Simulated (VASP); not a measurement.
# GaAs (R3m) in VASP: settings compared

GaAs is run at these levels: PBE, r2SCAN; tasks: single point.

Program: VASP 6.6.1. These are calculated values, not measurements. Logs are shortened: lines on timing, memory, paths and dates and some standing lists are left out, and cuts for length are marked.

## 1. The cell of the first run

It takes space group R3m (No. 160, trigonal). The conventional cell has a = 3.846 Å, b = 3.846 Å, c = 9.994 Å, α = 90.00°, β = 90.00°, γ = 120.00°. Ga (site symmetry 3m) has 4 As at 2.39 to 2.44 Å within 3.2 Å. Within 3.2 Å of As (site symmetry 3m) lie 4 Ga at 2.39 to 2.44 Å.

## 2. Single point, PBE (epitaxial 111 strain -4.0%)

Contents of INCAR:

```
SYSTEM = GaAs
  PREC = Accurate
  ENCUT = 520
  EDIFF = 1E-7
  ISMEAR = 0
  SIGMA = 0.01
  LREAL = .FALSE.
  LASPH = .TRUE.
  NELM = 60
  ALGO = Normal
  ISIF = 2
  LWAVE = .FALSE.
  LCHARG = .TRUE.
  GGA = PE
  LELF = .TRUE.
  LVHAR = .TRUE.
  NBANDS = 16
```

Contents of KPOINTS:

```
regular mesh
0
G
  4 4 4
  0 0 0
```

Contents of POSCAR:

```
GaAs
1.0
    0.1100864723      2.8298481639      2.8298481639
    2.8298481639      0.1100864723      2.8298481639
    2.8298481639      2.8298481639      0.1100864723
Ga As
1 1
Direct
    0.0028271309      0.0028271309      0.0028271309
    0.2471728691      0.2471728691      0.2471728691
```

Potentials or basis: VASP PAW PBE potentials, release 64 (Ga_d, As).

Launch:

```bash
$ cat potpaw_PBE.64/Ga_d/POTCAR potpaw_PBE.64/As/POTCAR > POTCAR
$ mpirun -np 1 vasp_std > vasp.out
```

OUTCAR:

```text
SYSTEM = GaAs
   PREC = Accurate
   ENCUT = 520
   EDIFF = 1E-7
   ISMEAR = 0
   LREAL = .FALSE.
   LASPH = .TRUE.
   NELM = 60
   ISIF = 2
   GGA = PE

 ion  position               nearest neighbor table
   1  0.003  0.003  0.003-   2 2.39   2 2.39   2 2.39   2 2.44
   2  0.247  0.247  0.247-   1 2.39   1 2.39   1 2.39   1 2.44

  LATTYP: Found a trigonal (rhomboedric) cell.
 ALAT       =     4.0035234847
 COS(alpha) =     0.5384944333

  Lattice vectors:

 A1 = (   0.1100864723,   2.8298481639,   2.8298481639)
 A2 = (   2.8298481639,   0.1100864723,   2.8298481639)
 A3 = (   2.8298481639,   2.8298481639,   0.1100864723)

Analysis of symmetry for initial positions (statically):
=====================================================================
 Subroutine PRICEL returns:
 Original cell was already a primitive cell.

 Routine SETGRP: Setting up the symmetry group for a
 trigonal (rhombohedral) supercell.

 Subroutine GETGRP returns: Found  6 space group operations
 (whereof  6 operations were pure point group operations)
 out of a pool of 12 trial point group operations.

The static configuration has the point symmetry C_3v.

Analysis of symmetry for dynamics (positions and initial velocities):
=====================================================================
 Subroutine PRICEL returns:
 Original cell was already a primitive cell.

 Routine SETGRP: Setting up the symmetry group for a
 trigonal (rhombohedral) supercell.

 Subroutine GETGRP returns: Found  6 space group operations
 (whereof  6 operations were pure point group operations)
 out of a pool of 12 trial point group operations.

The dynamic configuration has the point symmetry C_3v.

 Subroutine INISYM returns: Found  6 space group operations
 (whereof  6 operations are pure point group operations),
 and found     1 'primitive' translations

----------------------------------------------------------------------------------------

                                     Primitive cell

  volume of cell :      42.6797

  direct lattice vectors                    reciprocal lattice vectors
     0.110086472  2.829848164  2.829848164    -0.187347265  0.180332007  0.180332007
     2.829848164  0.110086472  2.829848164     0.180332007 -0.187347265  0.180332007
     2.829848164  2.829848164  0.110086472     0.180332007  0.180332007 -0.187347265

  length of vectors
     4.003523485  4.003523485  4.003523485     0.316446304  0.316446304  0.316446304
[... 68 lines left out ...]
   NELM   =     60;   NELMIN=  2; NELMDL= -5     # of ELM steps
   EDIFF  = 0.1E-06   stopping-criterion for ELM
   LREAL  =      F    real-space projection
   EDIFFG = 0.1E-05   stopping-criterion for IOM
   NSW    =      0    number of steps for IOM
   IBRION =     -1    ionic relax: 0-MD 1-quasi-New 2-CG
   NFREE  =      0    steps in history (QN), initial steepest desc. (CG)
   ISIF   =      2    stress and relaxation
   ISYM   =      2    0-nonsym 1-usesym 2-fastsym
   POTIM  = 0.5000    time-step for ionic-motion
   TEBEG  =    0.0;   TEEND  =   0.0 temperature during run
   PSTRESS=    0.0 pullay stress
   NELECT =      18.0000    total number of electrons
   NUPDOWN=      -1.0000    fix difference up-down
   EMIN   =  10.00;   EMAX   =-10.00  energy-range for DOS
   EFERMI =   0.00;   METHOD = LEGACY
   ISMEAR =     0;   SIGMA  =   0.01  broadening in eV -4-tet -1-fermi 0-gaus
   EFERMI_NEDOS =   21; number of points for ismear=-14 and -15
   IALGO  =     38    algorithm
   IMIX   =      4    mixing-type and parameters
     AMIX     =   0.40;   BMIX     =  1.00
     AMIX_MAG =   1.60;   BMIX_MAG =  1.00
  volume/ion in A,a.u.               =      21.34       144.01
  Fermi-wavevector in a.u.,A,eV,Ry     =   1.227699  2.320015 20.507315  1.507245
  Thomas-Fermi vector in A             =   2.362653
   LORBIT       =      0    0 simple, 1 ext, 2 COOP (PROOUT), +10 PAW based schemes
   GGA     = PE    functional components
   LHFCALC =     F    Hartree Fock is set to
   AEXX    =    0.0000 exact exchange contribution
   IVDW    =     0    specifies the selected vdW correction
   LEPSILON=     F    determine dielectric tensor
   LRPA    =     F    only Hartree local field effects (RPA)
 non-spin polarized calculation
 Gauss-broadening in eV      SIGMA  =   0.01
  energy-cutoff  :      520.00
  volume of cell :       42.68
 maximum number of plane-waves:      1162
 NGX is ok and might be reduce to    30
   NGX = 15   NGY = 15   NGZ = 15

 number of electron      17.9999999 magnetization

 Free energy of the ion-electron system (eV)
  ---------------------------------------------------
  ext. energy  EPLUGINS =         0.00000000
  ---------------------------------------------------
  free energy    TOTEN  =        -7.93951922 eV

  energy without entropy =       -7.93951922  energy(sigma->0) =       -7.93951922

 E-fermi :   4.8428     XC(G=0):  -9.8239

 val. band max:        4.7311710833   @ k =   0.0000   0.0000   0.0000
 cond. band min:       5.3221724958   @ k =   0.0000   0.0000   0.0000
 fundamental gap:      0.5910014125
 Fermi energy:         4.8427741299

 k-point     1 :       0.0000    0.0000    0.0000
  band No.  band energies     occupation
      1     -10.4415      2.00000
      2     -10.4399      2.00000
      3     -10.4399      2.00000
      4     -10.3485      2.00000
      5     -10.3485      2.00000
      6      -8.6166      2.00000
[... 224 lines left out ...]
      3     -10.4192      2.00000
      4     -10.3461      2.00000
      5     -10.3461      2.00000
      6      -6.9003      2.00000
[... 8 lines left out ...]
     15      16.4150      0.00000
     16      16.4150      0.00000

------------------------ aborting loop because EDIFF is reached ----------------------------------------

  FORCE on cell =-STRESS in cart. coord.  units (eV):
  Direction    XX          YY          ZZ          XY          YZ          ZX
  --------------------------------------------------------------------------------------
  -------------------------------------------------------------------------------------
  Total        2.3429801      2.3429801      2.3429801     -0.6581555     -0.6581555     -0.6581555
  in kB       87.9544887     87.9544887     87.9544887    -24.7068798    -24.7068798    -24.7068798
  external PRESSURE =      87.9544887 kB  Pullay stress =       0.0000000 kB

 VOLUME and BASIS-vectors are now :
 -----------------------------------------------------------------------------
  energy-cutoff  :      520.00
  volume of cell :       42.68
      direct lattice vectors                 reciprocal lattice vectors
     0.110086472  2.829848164  2.829848164    -0.187347265  0.180332007  0.180332007
     2.829848164  0.110086472  2.829848164     0.180332007 -0.187347265  0.180332007
     2.829848164  2.829848164  0.110086472     0.180332007  0.180332007 -0.187347265

 POSITION                                       TOTAL-FORCE (eV/Angst)
 -----------------------------------------------------------------------------------
      0.01631      0.01631      0.01631         0.003081      0.003081      0.003081
      1.42613      1.42613      1.42613        -0.003081     -0.003081     -0.003081
 -----------------------------------------------------------------------------------
    total drift:                               -0.000033     -0.000033     -0.000033

  FREE ENERGIE OF THE ION-ELECTRON SYSTEM (eV)
  ---------------------------------------------------
  free  energy   TOTEN  =        -7.9395192157 eV

  energy  without entropy=       -7.9395192157  energy(sigma->0) =       -7.93951922
```

stdout:

```text
POSCAR found type information on POSCAR GaAs
 POSCAR found :  2 types and       2 ions
 scaLAPACK will be used
 LDA part: xc-table for (Slater+PW92), standard interpolation
 POSCAR, INCAR and KPOINTS ok, starting setup
 FFT: planning ... GRIDC
 FFT: planning ... GRID_SOFT
 FFT: planning ... GRID
 WAVECAR not read
 entering main loop
```

Run time: 28 s. Hardware: 1 thread of Intel Xeon 8259CL, shared host; peak memory 0.17 GiB.

Results:

```
Free energy            : -7.9395 eV
Pressure               : 8.8 GPa
Largest force          : 0.005 eV/Å
Band gap on the k mesh : 0.59 eV
```

Forces on the atoms (eV/Å):
```
Ga   0.003  0.003  0.003
As  -0.003 -0.003 -0.003
```

Caveat: the k points lie up to 0.50 Å⁻¹ apart; the cell differs from its parent crystal (epitaxial 111 strain -4.0%).

## 3. Single point, PBE (epitaxial 111 strain -4.0%)

Contents of INCAR:

```
PREC = Accurate
ENCUT = 520
EDIFF = 1E-6
ISMEAR = -1
SIGMA = 0.02
LREAL = F
LASPH = T
NELM = 80
ALGO = Normal
ISIF = 2
LWAVE = F
LCHARG = F
GGA = PE
NBANDS = 16
```

Contents of KPOINTS:

```
regular mesh
0
Gamma
  8 8 8
```

POSCAR is that of step 2.

Potentials or basis: VASP PAW PBE potentials, release 64 (Ga_d, As).

Launch:

```bash
$ cat potpaw_PBE.64/Ga_d/POTCAR potpaw_PBE.64/As/POTCAR > POTCAR
$ mpirun -np 1 vasp_std > vasp.out
```

OUTCAR:

```text
PREC = Accurate
   ENCUT = 520
   EDIFF = 1E-6
   ISMEAR = -1
   LREAL = F
   LASPH = T
   NELM = 80
   ISIF = 2
   GGA = PE

 ion  position               nearest neighbor table
   1  0.003  0.003  0.003-   2 2.39   2 2.39   2 2.39   2 2.44
   2  0.247  0.247  0.247-   1 2.39   1 2.39   1 2.39   1 2.44

  LATTYP: Found a trigonal (rhomboedric) cell.
 ALAT       =     4.0035234847
 COS(alpha) =     0.5384944333

  Lattice vectors:

 A1 = (   0.1100864723,   2.8298481639,   2.8298481639)
 A2 = (   2.8298481639,   0.1100864723,   2.8298481639)
 A3 = (   2.8298481639,   2.8298481639,   0.1100864723)

Analysis of symmetry for initial positions (statically):
=====================================================================
 Subroutine PRICEL returns:
 Original cell was already a primitive cell.

 Routine SETGRP: Setting up the symmetry group for a
 trigonal (rhombohedral) supercell.

 Subroutine GETGRP returns: Found  6 space group operations
 (whereof  6 operations were pure point group operations)
 out of a pool of 12 trial point group operations.
[... 156 lines left out ...]
  ---------------------------------------------------
  ext. energy  EPLUGINS =         0.00000000
  ---------------------------------------------------
  free energy    TOTEN  =        -8.11887337 eV

  energy without entropy =       -8.11887337  energy(sigma->0) =       -8.11887337

 E-fermi :   4.9909     XC(G=0):  -9.8499

 val. band max:        4.6816788393   @ k =   0.0000   0.0000   0.0000
 cond. band min:       5.2872696462   @ k =   0.0000   0.0000   0.0000
 fundamental gap:      0.6055908069
 Fermi energy:         4.9909320920

 k-point     1 :       0.0000    0.0000    0.0000
  band No.  band energies     occupation
      1     -10.4381      2.00000
      2     -10.4377      2.00000
      3     -10.4377      2.00000
      4     -10.3444      2.00000
      5     -10.3444      2.00000
      6      -8.6607      2.00000
[... 433 lines left out ...]
      3     -10.4159      2.00000
      4     -10.3447      2.00000
      5     -10.3440      2.00000
      6      -7.5192      2.00000
[... 8 lines left out ...]
     15      13.9650      0.00000
     16      15.3224      0.00000

 [... further k-points ...]
[... 5 lines left out ...]
  --------------------------------------------------------------------------------------
  -------------------------------------------------------------------------------------
  Total        2.2482838      2.2482838      2.2482838     -0.6660067     -0.6660067     -0.6660067
  in kB       84.3996295     84.3996295     84.3996295    -25.0016115    -25.0016115    -25.0016115
  external PRESSURE =      84.3996295 kB  Pullay stress =       0.0000000 kB

 VOLUME and BASIS-vectors are now :
 -----------------------------------------------------------------------------
  energy-cutoff  :      520.00
  volume of cell :       42.68
      direct lattice vectors                 reciprocal lattice vectors
     0.110086472  2.829848164  2.829848164    -0.187347265  0.180332007  0.180332007
     2.829848164  0.110086472  2.829848164     0.180332007 -0.187347265  0.180332007
     2.829848164  2.829848164  0.110086472     0.180332007  0.180332007 -0.187347265

 POSITION                                       TOTAL-FORCE (eV/Angst)
 -----------------------------------------------------------------------------------
      0.01631      0.01631      0.01631         0.026173      0.026173      0.026173
      1.42613      1.42613      1.42613        -0.026173     -0.026173     -0.026173
 -----------------------------------------------------------------------------------
    total drift:                               -0.000104     -0.000104     -0.000104

  FREE ENERGIE OF THE ION-ELECTRON SYSTEM (eV)
  ---------------------------------------------------
  free  energy   TOTEN  =        -8.1188733735 eV

  energy  without entropy=       -8.1188733725  energy(sigma->0) =       -8.11887337
```

It took 78 s on 1 thread of Intel Xeon 8259CL, shared host; peak memory 0.19 GiB.

What came out:

```yaml
Free_energy: -8.1189 eV
Pressure: 8.4 GPa
Largest_force: 0.045 eV/Å
Band_gap_on_the_k_mesh: 0.61 eV
```

Forces in eV/Å, atoms in the order of the input:
```
Ga   0.026  0.026  0.026
As  -0.026 -0.026 -0.026
```

Levels at points of the mesh, in eV from the valence-band top:
```
           k point  band 5  band 6  band 7  band 8  band 9  band 10  band 11  band 12  band 13  band 14
(0.00, 0.00, 0.00)  -15.03  -13.34   -0.59    0.00    0.00     0.61     3.31     3.78     3.78     7.62
(0.50, 0.00, 0.00)  -15.02  -11.31   -7.11   -1.67   -1.36     0.74     4.28     4.47     7.48    10.40
(0.50, 0.50, 0.00)  -15.01  -10.57   -7.28   -3.31   -2.82     0.93     1.65    10.12    10.23    11.58
(0.50, 0.50, 0.50)  -15.02  -11.63   -7.29   -1.10   -1.10     1.59     4.76     4.76     7.92    10.28
```

Caveat: the cell differs from its parent crystal (epitaxial 111 strain -4.0%); the cell stands under pressure. A k mesh can miss the band edges.

## 4. Single point, PBE (epitaxial 111 strain +4.0%)

Contents of INCAR:

```
SYSTEM = GaAs
PREC = Accurate
ENCUT = 520
EDIFF = 1E-6
ISMEAR = -1
SIGMA = 0.02
LREAL = .False.
LASPH = .True.
NELM = 60
ALGO = Normal
ISIF = 2
LWAVE = .False.
LCHARG = .False.
GGA = PE
NBANDS = 16
```

Contents of KPOINTS:

```
regular mesh
0
Gamma
  8 8 8
  0 0 0
```

Contents of POSCAR:

```
GaAs
1.0
   -0.1050533147      2.8413551846      2.8413551846
    2.8413551846     -0.1050533147      2.8413551846
    2.8413551846      2.8413551846     -0.1050533147
Ga As
1 1
Direct
   -0.0021806234     -0.0021806234     -0.0021806234
    0.2521806234      0.2521806234      0.2521806234
```

Launch:

```bash
$ cat potpaw_PBE.64/Ga_d/POTCAR potpaw_PBE.64/As/POTCAR > POTCAR
$ mpirun -np 1 vasp_std > vasp.out
```

It took 80 s on 1 thread of Intel Xeon 8259CL, shared host; peak memory 0.2 GiB.

The run converged. Its results:

- Free energy: -8.2398 eV
- Pressure: -0.9 GPa
- Largest force: 0.057 eV/Å
- Band gap on the k mesh: 0.31 eV (least direct gap 0.36 eV)

Forces in eV/Å, atoms in the order of the input:
```
Ga  -0.033 -0.033 -0.033
As   0.033  0.033  0.033
```

Stress tensor (GPa, compression positive):
```
-0.94  1.80  1.80
 1.80 -0.94  1.80
 1.80  1.80 -0.94
```

Levels at points of the mesh, in eV from the valence-band top:
```tsv
k point	band 6	band 7	band 8	band 9	band 10	band 11	band 12	band 13
(0.00, 0.00, 0.00)	-12.20	-0.07	-0.05	-0.05	0.31	3.58	3.58	4.23
(0.50, 0.00, 0.00)	-10.70	-6.25	-0.97	-0.83	1.01	4.62	4.88	7.79
(0.50, 0.50, 0.00)	-9.98	-6.45	-2.57	-2.19	1.42	1.96	9.30	9.69
(0.50, 0.50, 0.50)	-10.44	-6.17	-1.22	-1.22	0.41	4.43	4.43	7.45
```

Caveat: the cell differs from its parent crystal (epitaxial 111 strain +4.0%).

(Continued in part 2 of 2.)
